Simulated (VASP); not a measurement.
The system is BP.

```
B P
1.0
    -0.05293    2.28344    2.28344
     2.28344   -0.05293    2.28344
     2.28344    2.28344   -0.05293
B P
1 1
Direct
  0.99923 0.99923 0.99923
  0.25077 0.25077 0.25077
```

This cell differs from its parent crystal: epitaxial 111 strain +3.0%.

Base run:

```yaml
Program: VASP 6.6.1
Functional: PBE
Potentials_or_basis: VASP PAW PBE potentials, release 64 (B, P)
Cutoff: 520 eV
k_mesh: 6 × 6 × 6
Occupations: gaussian, width 0.01 eV
Spin: no spin polarisation
```

Its results: band gap on the k mesh 1.17 eV, indirect (least direct gap 3.01 eV); pressure -6.8 GPa; largest force 0.021 eV/Å.

Problem. The run is repeated on the same cell with these changes: functional from PBE to HSE06; further incar settings from ALGO = Normal; EDIFF = 1e-07; NBANDS = 11 to ALGO = Normal; EDIFF = 1e-06; NBANDS = 11. What comes out?

Solution. Band gap on the k mesh 1.90 eV, indirect (least direct gap 3.93 eV); pressure -9.9 GPa; largest force 0.010 eV/Å.

Caveats: the PAW data sets were made with another functional, which shifts forces and pressure a little (some runs).

A k mesh can miss the band edges.

Wall time of the runs with 2 atoms in the input: PBE single point, 12 s on one MPI rank of Intel Xeon 8259CL; HSE06 single point, 12 min on one MPI rank of Intel Xeon 6975P-C. Launch command: `mpirun -np 1 vasp_std > vasp.out`. Each time covers all that its run computed. The hosts were shared with other jobs, which can slow a run.
